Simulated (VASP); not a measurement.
# BP (I-4m2) in VASP: further runs

BP is run at these levels: PBE; tasks: relaxation of the atoms, single point.

Everything below comes from runs of VASP 6.6.1. Logs are shortened: lines on timing, memory, paths and dates and some standing lists are left out, and cuts for length are marked.

## 1. The cell of the first run

Symmetry: I-4m2, No. 119, tetragonal system. Conventional cell: a = 3.219 Å, b = 3.219 Å, c = 4.503 Å, α = 90.00°, β = 90.00°, γ = 90.00°. Within 2.6 Å of B (site symmetry -4m2) lie 4 P at 1.96 Å. P (site symmetry -4m2) has 4 B at 1.96 Å within 2.6 Å.

## 2. Relaxation of the atoms, PBE (strained cell)

INCAR

```
PREC = Accurate
ENCUT = 450
EDIFF = 1E-7
ISMEAR = 0
SIGMA = 0.02
LREAL = False
LASPH = True
NELM = 120
ALGO = Normal
ISIF = 2
LWAVE = False
LCHARG = False
GGA = PE
IBRION = 2
NSW = 60
EDIFFG = -0.002
GGA_COMPAT = False
NELMIN = 4
```

KPOINTS

```
regular mesh
0
Gamma
  8 8 8
```

POSCAR

```
BP
1.0
    0.0000000000      2.2758878484      2.2514309009
    2.2758878484      0.0000000000      2.2514309009
    2.2758878484      2.2758878484      0.0000000000
B P
1 1
Direct
    0.0000000000      0.0000000000      0.0000000000
    0.2500000000      0.2500000000      0.2500000000
```

Potentials or basis: VASP PAW PBE potentials, release 64 (B, P).

Run with:

```
$ cat potpaw_PBE.64/B/POTCAR potpaw_PBE.64/P/POTCAR > POTCAR
$ mpirun -np 1 vasp_std > vasp.out
```

OUTCAR:

```text
PREC = Accurate
   ENCUT = 450
   EDIFF = 1E-7
   ISMEAR = 0
   LREAL = False
   LASPH = True
   NELM = 120
   ISIF = 2
   GGA = PE
   IBRION = 2
   NSW = 60
   EDIFFG = -0.002
   NELMIN = 4

 ion  position               nearest neighbor table
   1  0.000  0.000  0.000-   2 1.96   2 1.96   2 1.96   2 1.96
   2  0.250  0.250  0.250-   1 1.96   1 1.96   1 1.96   1 1.96

  LATTYP: Found a body centered tetragonal cell.
 ALAT       =     3.2185914616
 C/A-ratio  =     1.3990162639

  Lattice vectors:

 A1 = (   0.0000000000,  -2.2758878484,  -2.2514309009)
 A2 = (   0.0000000000,   2.2758878484,  -2.2514309009)
 A3 = (   2.2758878484,   0.0000000000,   2.2514309009)

Analysis of symmetry for initial positions (statically):
=====================================================================
 Subroutine PRICEL returns:
 Original cell was already a primitive cell.

 Routine SETGRP: Setting up the symmetry group for a
 body centered tetragonal supercell.

 Subroutine GETGRP returns: Found  8 space group operations
 (whereof  8 operations were pure point group operations)
 out of a pool of 16 trial point group operations.

The static configuration has the point symmetry D_2d.

Analysis of symmetry for dynamics (positions and initial velocities):
=====================================================================
 Subroutine PRICEL returns:
 Original cell was already a primitive cell.

 Routine SETGRP: Setting up the symmetry group for a
 body centered tetragonal supercell.

 Subroutine GETGRP returns: Found  8 space group operations
 (whereof  8 operations were pure point group operations)
 out of a pool of 16 trial point group operations.

The dynamic configuration has the point symmetry D_2d.

 Subroutine INISYM returns: Found  8 space group operations
 (whereof  8 operations are pure point group operations),
 and found     1 'primitive' translations

----------------------------------------------------------------------------------------

                                     Primitive cell

  volume of cell :      23.3233

  direct lattice vectors                    reciprocal lattice vectors
     0.000000000  2.275887848  2.251430901    -0.219694481  0.219694481  0.222080988
     2.275887848  0.000000000  2.251430901     0.219694481 -0.219694481  0.222080988
     2.275887848  2.275887848  0.000000000     0.219694481  0.219694481 -0.222080988

  length of vectors
     3.201344499  3.201344499  3.218591462     0.381904825  0.381904825  0.381904825

  position of ions in fractional coordinates (direct lattice)
     0.000000000  0.000000000  0.000000000
     0.250000000  0.250000000  0.250000000

  ion indices of the primitive-cell ions
   primitive index   ion index
                 1           1
                 2           2

----------------------------------------------------------------------------------------

 KPOINTS: regular mesh

Automatic generation of k-mesh.
 Grid dimensions read from file:
 generate k-points for:    8    8    8

 Generating k-lattice:

  Cartesian coordinates                     Fractional coordinates (reciprocal lattice)
    -0.027461810  0.027461810  0.027760124     0.125000000  0.000000000  0.000000000
     0.027461810 -0.027461810  0.027760124     0.000000000  0.125000000  0.000000000
     0.027461810  0.027461810 -0.027760124     0.000000000  0.000000000  0.125000000

  Length of vectors
     0.047738103  0.047738103  0.047738103

  Shift w.r.t. Gamma in fractional coordinates (k-lattice)
     0.000000000  0.000000000  0.000000000

 Subroutine IBZKPT returns following result:
 ===========================================

 Found     59 irreducible k-points:

 Following reciprocal coordinates:
            Coordinates               Weight
  0.000000  0.000000  0.000000      1.000000
  0.125000 -0.000000  0.000000      8.000000
  0.250000 -0.000000  0.000000      8.000000
  0.375000 -0.000000  0.000000      8.000000
  0.500000 -0.000000  0.000000      4.000000
  0.125000  0.125000  0.000000      2.000000
[... 16 lines left out ...]
  0.250000 -0.000000  0.125000     16.000000
  0.375000  0.000000  0.125000     16.000000
 [... further k-points ...]
   k-points           NKPTS =     59   k-points in BZ     NKDIM =     59   number of bands    NBANDS=      8
   number of dos      NEDOS =    301   number of ions     NIONS =      2
   total plane-waves  NPLWV =  13824
   dimension x,y,z NGX =    24 NGY =   24 NGZ =   24
   dimension x,y,z NGXF=    48 NGYF=   48 NGZF=   48
   ions per type =               1   1
   NGX,Y,Z   is equivalent  to a cutoff of  12.46, 12.46, 12.40 a.u.
   NGXF,Y,Z  is equivalent  to a cutoff of  24.93, 24.93, 24.79 a.u.
 SYSTEM =  unknown system
   PREC   = accura    normal or accurate (medium, high low for compatibility)
   ISTART =      0    job   : 0-new  1-cont  2-samecut
   ICHARG =      2    charge: 1-file 2-atom 10-const
   ISPIN  =      1    spin polarized calculation?
   LNONCOLLINEAR =      F non collinear calculations
   LSORBIT =      F    spin-orbit coupling
   LASPH  =      T    aspherical Exc in radial PAW
   ENCUT  =  450.0 eV  33.07 Ry    5.75 a.u.   5.54  5.54  5.57*2*pi/ulx,y,z
   NELM   =    120;   NELMIN=  4; NELMDL= -5     # of ELM steps
   EDIFF  = 0.1E-06   stopping-criterion for ELM
   LREAL  =      F    real-space projection
   EDIFFG = -.2E-02   stopping-criterion for IOM
   NSW    =     60    number of steps for IOM
   IBRION =      2    ionic relax: 0-MD 1-quasi-New 2-CG
   NFREE  =      1    steps in history (QN), initial steepest desc. (CG)
   ISIF   =      2    stress and relaxation
   ISYM   =      2    0-nonsym 1-usesym 2-fastsym
   POTIM  = 0.5000    time-step for ionic-motion
   TEBEG  =    0.0;   TEEND  =   0.0 temperature during run
   PSTRESS=    0.0 pullay stress
   NELECT =       8.0000    total number of electrons
   NUPDOWN=      -1.0000    fix difference up-down
   EMIN   =  10.00;   EMAX   =-10.00  energy-range for DOS
   EFERMI =   0.00;   METHOD = LEGACY
   ISMEAR =     0;   SIGMA  =   0.02  broadening in eV -4-tet -1-fermi 0-gaus
   EFERMI_NEDOS =   21; number of points for ismear=-14 and -15
   IALGO  =     38    algorithm
   IMIX   =      4    mixing-type and parameters
     AMIX     =   0.40;   BMIX     =  1.00
     AMIX_MAG =   1.60;   BMIX_MAG =  1.00
  volume/ion in A,a.u.               =      11.66        78.70
  Fermi-wavevector in a.u.,A,eV,Ry     =   1.145974  2.165577 17.867934  1.313256
  Thomas-Fermi vector in A             =   2.282660
   LORBIT       =      0    0 simple, 1 ext, 2 COOP (PROOUT), +10 PAW based schemes
   GGA     = PE    functional components
   LHFCALC =     F    Hartree Fock is set to
   AEXX    =    0.0000 exact exchange contribution
   IVDW    =     0    specifies the selected vdW correction
   LEPSILON=     F    determine dielectric tensor
   LRPA    =     F    only Hartree local field effects (RPA)
 conjugate gradient relaxation of ions
 non-spin polarized calculation
 Gauss-broadening in eV      SIGMA  =   0.02
  energy-cutoff  :      450.00
  volume of cell :       23.32
 maximum number of plane-waves:       531
 NGX is ok and might be reduce to    24

 number of electron       8.0000000 magnetization

 Free energy of the ion-electron system (eV)
  ---------------------------------------------------
  ext. energy  EPLUGINS =         0.00000000
  ---------------------------------------------------
  free energy    TOTEN  =       -12.92626581 eV

  energy without entropy =      -12.92626581  energy(sigma->0) =      -12.92626581

 E-fermi :   7.6773     XC(G=0): -10.9143

 val. band max:        7.5242388384   @ k =   0.0000   0.0000   0.0000
 cond. band min:       8.6288101952   @ k =   0.3750   0.3750   0.0000
 fundamental gap:      1.1045713568
 Fermi energy:         7.6772795633

 k-point     1 :       0.0000    0.0000    0.0000
  band No.  band energies     occupation
      1      -8.0218      2.00000
      2       7.4196      2.00000
      3       7.4196      2.00000
      4       7.5242      2.00000
      5      10.8168      0.00000
      6      10.8782      0.00000
      7      10.8782      0.00000
      8      14.8529      0.00000

 k-point     2 :       0.1250   -0.0000    0.0000
  band No.  band energies     occupation
      1      -7.7403      2.00000
      2       5.5972      2.00000
      3       6.9850      2.00000
      4       7.0670      2.00000
      5      11.3590      0.00000
      6      11.4657      0.00000
      7      11.4705      0.00000
      8      15.6376      0.00000

 k-point     3 :       0.2500   -0.0000    0.0000
  band No.  band energies     occupation
      1      -6.9146      2.00000
      2       2.6029      2.00000
      3       6.2825      2.00000
      4       6.3890      2.00000
      5      11.4544      0.00000
      6      12.2059      0.00000
      7      12.2448      0.00000
      8      17.0795      0.00000

 k-point     4 :       0.3750   -0.0000    0.0000
  band No.  band energies     occupation
      1      -5.6506      2.00000
      2      -0.1259      2.00000
      3       5.7938      2.00000
      4       5.9225      2.00000
      5      11.3007      0.00000
      6      12.2297      0.00000
      7      12.3350      0.00000
      8      17.6270      0.00000

 k-point     5 :       0.5000   -0.0000    0.0000
  band No.  band energies     occupation
      1      -4.6912      2.00000
      2      -1.5915      2.00000
      3       5.6259      2.00000
      4       5.7633      2.00000
      5      11.2299      0.00000
      6      12.1152      0.00000
      7      12.2385      0.00000
      8      17.5883      0.00000

 k-point     6 :       0.1250    0.1250    0.0000
  band No.  band energies     occupation
      1      -7.6409      2.00000
      2       6.2352      2.00000
      3       6.2352      2.00000
      4       6.3455      2.00000
      5      10.1764      0.00000
      6      12.4678      0.00000
      7      12.4678      0.00000
      8      15.0800      0.00000

 k-point     7 :       0.2500    0.1250    0.0000
  band No.  band energies     occupation
      1      -6.9893      2.00000
      2       3.6461      2.00000
      3       5.4859      2.00000
      4       5.9804      2.00000
      5      10.4562      0.00000
      6      13.1409      0.00000
      7      13.5140      0.00000
      8      14.5737      0.00000
[... 133 lines left out ...]
 k-point    20 :      -0.3750    0.3750    0.0000
  band No.  band energies     occupation
      1      -3.1317      2.00000
      2      -0.6699      2.00000
      3       1.2280      2.00000
      4       3.8690      2.00000
      5       9.5076      0.00000
      6      13.3291      0.00000
      7      17.1911      0.00000
      8      18.1069      0.00000

 k-point    21 :       0.5000    0.5000    0.0000
  band No.  band energies     occupation
      1      -3.0883      2.00000
      2      -1.0727      2.00000
      3       3.2593      2.00000
      4       3.2593      2.00000
      5       8.7031      0.00000
      6       9.0104      0.00000
      7      19.5899      0.00000
      8      19.5899      0.00000

 k-point    22 :       0.1250    0.0000    0.1250
  band No.  band energies     occupation
      1      -7.6488      2.00000
      2       6.2392      2.00000
      3       6.2638      2.00000
      4       6.3303      2.00000
      5      10.2624      0.00000
      6      12.3777      0.00000
      7      12.5046      0.00000
      8      15.0784      0.00000

 k-point    23 :       0.2500   -0.0000    0.1250
  band No.  band energies     occupation
      1      -7.0049      2.00000
      2       3.6593      2.00000
      3       5.5600      2.00000
      4       5.9102      2.00000
      5      10.5612      0.00000
      6      13.0836      0.00000
      7      13.5340      0.00000
      8      14.5524      0.00000

 k-point    24 :       0.3750    0.0000    0.1250
  band No.  band energies     occupation
      1      -5.8702      2.00000
      2       0.8802      2.00000
      3       5.0935      2.00000
      4       5.1964      2.00000
      5      11.0047      0.00000
      6      13.0734      0.00000
      7      13.6799      0.00000
      8      15.3999      0.00000

 [... further k-points ...]

------------------------ aborting loop because EDIFF is reached ----------------------------------------

  FORCE on cell =-STRESS in cart. coord.  units (eV):
  Direction    XX          YY          ZZ          XY          YZ          ZX
  --------------------------------------------------------------------------------------
  -------------------------------------------------------------------------------------
  Total        0.0410101      0.0410101      0.4563014      0.0000000      0.0000000      0.0000000
  in kB        2.8171561      2.8171561     31.3452753      0.0000000      0.0000000      0.0000000
  external PRESSURE =      12.3265292 kB  Pullay stress =       0.0000000 kB

 VOLUME and BASIS-vectors are now :
 -----------------------------------------------------------------------------
  energy-cutoff  :      450.00
  volume of cell :       23.32
      direct lattice vectors                 reciprocal lattice vectors
     0.000000000  2.275887848  2.251430901    -0.219694481  0.219694481  0.222080988
     2.275887848  0.000000000  2.251430901     0.219694481 -0.219694481  0.222080988
     2.275887848  2.275887848  0.000000000     0.219694481  0.219694481 -0.222080988

 POSITION                                       TOTAL-FORCE (eV/Angst)
 -----------------------------------------------------------------------------------
      0.00000      0.00000      0.00000        -0.000000     -0.000000     -0.000000
      1.13794      1.13794      1.12572         0.000000      0.000000      0.000000
 -----------------------------------------------------------------------------------
    total drift:                                0.000000      0.000000      0.000000

  FREE ENERGIE OF THE ION-ELECTRON SYSTEM (eV)
  ---------------------------------------------------
  free  energy   TOTEN  =       -12.9262658150 eV

  energy  without entropy=      -12.9262658150  energy(sigma->0) =      -12.92626581

 reached required accuracy - stopping structural energy minimisation
```

Wall time 6.2 s (1 thread of Intel Xeon (Emerald Rapids), shared host); peak memory 0.13 GiB.

Results:

```
Free energy             : -12.9263 eV
Pressure after relaxing : 1.2 GPa
Band gap on the k mesh  : 1.10 eV (least direct gap 3.29 eV)
```

Final structure:
```yaml
crystal:
  lattice:
    - [0.00000, 2.27589, 2.25143]
    - [2.27589, 0.00000, 2.25143]
    - [2.27589, 2.27589, 0.00000]
  atoms:
    - { symbol: B, position: [0.00000, 0.00000, 0.00000] }
    - { symbol: P, position: [0.25000, 0.25000, 0.25000] }
```

Caveat: the cell differs from its parent crystal (strained cell). A k mesh can miss the band edges.

## 3. Single point, PBE

This run uses another cell than the first one, of 11.69 Å³/atom.

INCAR

```
SYSTEM = BP
PREC = Accurate ; ENCUT = 500
EDIFF = 1E-6 ; ISMEAR = 0
SIGMA = 0.01 ; LREAL = .False.
LASPH = .True. ; NELM = 120
ALGO = Normal ; ISIF = 2
LWAVE = .False. ; LCHARG = .False.
GGA = PE ; NBANDS = 11
GGA_COMPAT = .False.
```

KPOINTS

```
regular mesh
0
Gamma
  8 8 8
  0 0 0
```

POSCAR

```
BP
1.0
    0.0000000000      2.2784302954      2.2514309009
    2.2784302954      0.0000000000      2.2514309009
    2.2784302954      2.2784302954      0.0000000000
B P
1 1
Direct
    0.0000000000      0.0000000000      0.0000000000
    0.2500000000      0.2500000000      0.2500000000
```

Potentials or basis: VASP PAW PBE potentials, release 64 (B, P).

Run with:

```
$ cat potpaw_PBE.64/B/POTCAR potpaw_PBE.64/P/POTCAR > POTCAR
$ mpirun -np 1 vasp_std > vasp.out
```

It took 10 s on 1 thread of Intel Xeon 8481C, shared host; peak memory 0.14 GiB.

The run converged. Its results:

* Free energy: -12.9265 eV
* Pressure: 0.8 GPa
* Band gap on the k mesh: 1.09 eV (least direct gap 3.28 eV)

Stress tensor (GPa, compression positive):
```
-0.22  0.00  0.00
 0.00 -0.22  0.00
 0.00  0.00  2.92
```

Levels at points of the mesh, in eV from the valence-band top:
| k point | band 2 | band 3 | band 4 | band 5 | band 6 | band 7 |
| --- | --- | --- | --- | --- | --- | --- |
| (0.00, 0.00, 0.00) | -0.12 | -0.12 | 0.00 | 3.28 | 3.35 | 3.35 |
| (0.50, 0.00, 0.00) | -9.11 | -1.91 | -1.76 | 3.68 | 4.58 | 4.71 |
| (0.50, 0.50, 0.00) | -8.59 | -4.27 | -4.27 | 1.17 | 1.47 | 12.04 |
| (0.50, 0.00, 0.50) | -8.69 | -4.16 | -4.14 | 1.30 | 1.64 | 11.92 |
